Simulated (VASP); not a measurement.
Runs of VASP 6.6.1 on Ni. It takes space group Fm-3m (No. 225, cubic). Conventional cell: a = 3.491 Å, b = 3.491 Å, c = 3.491 Å, α = 90.00°, β = 90.00°, γ = 90.00°. Ni (site symmetry m-3m) has 12 Ni at 2.47 Å within 3.3 Å. 

| spin | fixed moment (μB) | pressure (GPa) | moment (μB) |
| --- | --- | --- | --- |
| collinear, ferromagnetic start | 0.5 | (a) | 0.50 |
| collinear, ferromagnetic start | 0.625 | -12.7 | 0.62 |
| collinear, ferromagnetic start | 1.0 | -9.1 | 1.00 |
| collinear, ferromagnetic start | 0.375 | (b) | 0.38 |
| collinear | 0.125 | -13.5 | 0.12 |
| collinear, ferromagnetic start | 0.875 | -10.8 | 0.88 |

Alike in all rows: task single point; level LDA; potentials or basis VASP PAW LDA potentials, release 64 (Ni); cell as given; k mesh 24 × 24 × 24; cutoff (eV) 520; smearing gaussian 0.15 eV.

Problem. Fill in the values left out.

Solution. (a) -13.2; (b) -13.4.

Caveats: the cell stands under tension; the total moment is fixed, so each spin has its own Fermi level and the state may be an excited one.

Cost: 6 timed runs behind this (LDA single point) needed 1.7 to 2.5 min of wall time each (median 2.1 min), on one MPI rank of virtual AMD Turin. Launch command: `mpirun -np 1 vasp_std > vasp.out`. The hosts were shared with other jobs, which can slow a run.
